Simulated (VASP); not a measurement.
HfO2, 12 atoms in the cell. Symmetry: P2_1/c, No. 14, monoclinic system. The conventional cell has a = 5.157 Å, b = 5.214 Å, c = 5.341 Å, α = 90.00°, β = 99.59°, γ = 90.00°. Within 2.7 Å of Hf (site symmetry 1) lie 7 O at 2.05 to 2.27 Å. Within 3.1 Å of O (site symmetry 1) lie 3 Hf at 2.05 to 2.15 Å and 9 O at 2.55 to 3.01 Å. Within 3.1 Å of O (site symmetry 1) lie 4 Hf at 2.16 to 2.27 Å and 8 O at 2.55 to 3.01 Å. 

- Program: VASP 6.6.1
- Task: single point
- Functional: PBE
- Potentials or basis: VASP PAW PBE potentials, release 64 (Hf_pv, O)
- Cutoff: 600 eV
- k mesh: 4 × 4 × 4
- Occupations: gaussian, width 0.1 eV
- Spin: no spin polarisation
- Dipole correction: no
- Further INCAR settings: ALGO = Normal; EDIFF = 1e-06; NBANDS = 56

Potentials or basis: VASP PAW PBE potentials, release 64 (Hf_pv, O).

The run is started by

```console
$ cat potpaw_PBE.64/Hf_pv/POTCAR potpaw_PBE.64/O/POTCAR > POTCAR
$ mpirun -np 1 vasp_std > vasp.out
```

Hardware: 1 thread of Oxide Virtual Turin-like Processor, on a shared host.

Problem. Estimate the wall time of this run.

Solution. Run time: 5.9 min on 1 thread of Oxide Virtual Turin-like Processor (shared host), peak memory 0.37 GiB. Counts: scf iterations 16, k points 30.
